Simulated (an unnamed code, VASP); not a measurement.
**Two plane-wave programs on SrAl4Bi**

```
CELL_PARAMETERS angstrom
0.00000 4.08750 4.08750
4.08750 0.00000 4.08750
4.08750 4.08750 0.00000
ATOMIC_POSITIONS crystal
Sr 0.00000 0.00000 0.00000
Al 0.37510 0.87471 0.37510
Al 0.37510 0.37510 0.87471
Al 0.37510 0.37510 0.37510
Al 0.87471 0.37510 0.37510
Bi 0.75000 0.75000 0.75000
```

Alike in both runs: functional PBE; k mesh 4 × 4 × 4; occupations gaussian, width 0.1 eV; no spin polarisation.

The unnamed code relaxed the structure, and its values are those at the end. VASP's run is a single point on that final structure, the one shown.

```csv
,VASP,unnamed code
version,VASP 6.6.1,unnamed code
potentials or method,"VASP PAW PBE potentials, release 64 (Sr_sv, Al, Bi_d)","scalar-relativistic, plane waves, PAW"
plane-wave cutoff (eV),520,420
valence electrons in the cell,37,37
```

|  | VASP | unnamed code | unnamed code less VASP |
| --- | --- | --- | --- |
| gap on the k mesh at the Fermi level (eV) | none | none | - |
| pressure (GPa) | 0.4 | 0.4 | -0.02 |
| rms of the force components (eV/Å) | 0.007 | 0.007 | -0.0001 |

A gap of «none» marks a metal or a gap that the smearing closes.

Spin-orbit coupling is off throughout.

Time and hardware:

- unnamed code: 8.3 s of wall time on 1 thread of an Intel Xeon Platinum 8488C (Sapphire Rapids), started by `dft run input.yaml --threads 1 --pin off --max-ram 2560MiB --backend cpu --events-out ev --progress --plain --runs-dir out`.

Each time is that of a single run on a shared host, so it is rough. The unnamed code's time covers its whole relaxation, of 4 steps. The unnamed code was a development build.
